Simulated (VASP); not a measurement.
Input of a VASP 6.6.1 run:

INCAR

```
ALGO = Normal
EDIFF = 1E-6
ENCUT = 600
GGA = CA
GGA_COMPAT = False
ISIF = 2
ISMEAR = -1
LASPH = True
LCHARG = False
LREAL = False
LWAVE = False
NBANDS = 29
NELM = 120
PREC = Accurate
SIGMA = 0.1
```

File KPOINTS:

```
k-points
0
Gamma
  6 6 6
```

File POSCAR:

```
TiHgO3
1.0
    3.8269798713      0.0000000000      0.0000000000
    0.0000000000      3.8269798713      0.0000000000
    0.0000000000      0.0000000000      3.8269798713
Ti Hg O
1 1 3
Direct
    0.5000000000      0.5000000000      0.5000000000
    0.0000000000      0.0000000000      0.0000000000
    0.5000000000      0.5000000000      0.0000000000
    0.5000000000      0.0000000000      0.5000000000
    0.0000000000      0.5000000000      0.5000000000
```

Potentials or basis: VASP PAW LDA potentials, release 64 (Ti_sv, Hg, O).

Command:

```sh
$ cat potpaw_LDA.64/Ti_sv/POTCAR potpaw_LDA.64/Hg/POTCAR potpaw_LDA.64/O/POTCAR > POTCAR
$ mpirun -np 1 vasp_std > vasp.out
```

Question: What does it give for the pressure?

Answer: 1.0 GPa.

Question: Predict the band gap on the k mesh.

Answer: Zero (bands 21 and 22 overlap by 0.74 eV).

Caveat: spin-orbit coupling is left out, which moves the levels of the heavy elements; semilocal functionals often make such compounds metallic where correlation or magnetic order opens a gap, which also shifts bond lengths.

Cost: the LDA single point behind this (5 atoms in its input) took 31 s of wall time on one MPI rank of Intel Xeon 8481C. The host was shared with other jobs.
